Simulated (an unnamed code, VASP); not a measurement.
**As: VASP beside the unnamed code**

```
CELL_PARAMETERS angstrom
-1.36766 1.36766 5.83794
1.36766 -1.36766 5.83794
1.36766 1.36766 -5.83794
ATOMIC_POSITIONS crystal
As 0.11143 0.11143 0.00000
As 0.88857 0.88857 0.00000
```

Alike in both runs: functional PBE; k mesh 6 × 6 × 6; occupations gaussian, width 0.1 eV; no spin polarisation.

The unnamed code relaxed the structure, and its values are those at the end. VASP's run is a single point on that final structure, the one shown.

|  | VASP | unnamed code |
| --- | --- | --- |
| version | VASP 6.6.1 | unnamed code |
| potentials or method | VASP PAW PBE potentials, release 64 (As), cutoff 520 eV | scalar-relativistic, plane waves, PAW |
| valence electrons in the cell | 10 | 30 |

|  | VASP | unnamed code | unnamed code less VASP |
| --- | --- | --- | --- |
| gap on the k mesh at the Fermi level (eV) | none | none | - |
| pressure (GPa) | 0.2 | 0.0 | -0.18 |
| rms of the force components (eV/Å) | 0.019 | 0.003 | -0.0158 |

A gap of «none» marks a metal or a gap that the smearing closes. VASP's potentials hold 10 valence electrons a cell and the unnamed code's 30, so a difference there can come from the potentials and not from the codes.

The k mesh is coarse, so the values compare programs but aren't converged.

Cost of the runs:

|  | VASP | unnamed code |
| --- | --- | --- |
| wall time | not given | 47 s |
| run on | 1 core | 2 threads |
| processor | Intel Xeon 8259CL | Arm Neoverse V1 |
| launch command | `mpirun -np 1 vasp_std > vasp.out` | `dft run input.yaml --threads 2 --pin off --max-ram 5120MiB --backend cpu --events-out ev --progress --plain --runs-dir out` |

Each run was timed once on a shared host, so it is rough. The unnamed code's time covers its whole relaxation, of 18 steps. The unnamed code was a development build. These times show the scale of the cost.
